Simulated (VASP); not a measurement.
Input of a VASP 6.6.1 run:

The input POSCAR:

```
CO2
1.0
    4.2757862373      0.0000000000      0.0000000000
    0.0000000000      4.2757862373      0.0000000000
    0.0000000000      0.0000000000      4.7271620713
C O
2 4
Direct
    0.5000000000      0.5000000000      0.5000000000
    0.0000000000      0.0000000000      0.0000000000
    0.3080897199      0.6919102801      0.5000000000
    0.6919102801      0.3080897199      0.5000000000
    0.1919102801      0.1919102801      0.0000000000
    0.8080897199      0.8080897199      0.0000000000
```

INCAR.step1

```
SYSTEM = CO2
PREC = Accurate
ENCUT = 600
ISMEAR = 0
SIGMA = 0.02
LREAL = .FALSE.
LASPH = .TRUE.
NELM = 80
GGA = PE
ALGO = Normal
EDIFF = 1E-4
LWAVE = .TRUE.
LCHARG = .FALSE.
```

INCAR.step2

```
SYSTEM = CO2
PREC = Accurate
ENCUT = 600
EDIFF = 1E-6
ISMEAR = 0
SIGMA = 0.02
LREAL = .FALSE.
LASPH = .TRUE.
NELM = 80
ALGO = Normal
ISIF = 3
LWAVE = .FALSE.
LCHARG = .FALSE.
METAGGA = R2SCAN
LMIXTAU = .TRUE.
IBRION = 2
NSW = 100
EDIFFG = -0.01
ISTART = 1
```

The input KPOINTS:

```
regular mesh
0
G
  6 6 6
  0 0 0
```

Potentials or basis: VASP PAW PBE potentials, release 64 (C, O).

Launch:

```console
$ cat potpaw_PBE.64/C/POTCAR potpaw_PBE.64/O/POTCAR > POTCAR
$ cp INCAR.step1 INCAR
$ mpirun -np 1 vasp_std > vasp.out
$ cp INCAR.step2 INCAR
$ mpirun -np 1 vasp_std > vasp.out
```

Predict the space group after relaxing (to 0.1 Å).

P4_2/mnm (No. 136).

Estimate the band gap on the k mesh.

7.19 eV (least direct gap 7.66 eV).

Estimate the relaxed volume.

13.87 Å³/atom.

Final structure:
```xyz
6
Lattice="4.2382 0.0000 0.0000 0.0000 4.2382 0.0000 0.0000 0.0000 4.6325" Properties=species:S:1:pos:R:3 pbc="T T T"
C     2.1191    2.1191    2.3162
C     0.0000    0.0000    0.0000
O     1.2941    2.9442    2.3162
O     2.9442    1.2941    2.3162
O     0.8250    0.8250    0.0000
O     3.4132    3.4132    0.0000
```

Caveat: the PAW data sets were made with another functional, which shifts forces and pressure a little. A k mesh can miss the band edges.

Time and hardware: the r2SCAN cell relaxation behind this (6 atoms in its input) needed 14 min of wall time on one MPI rank of Intel Xeon 6975P-C (Granite Rapids). The host was shared with other jobs, which can slow a run.
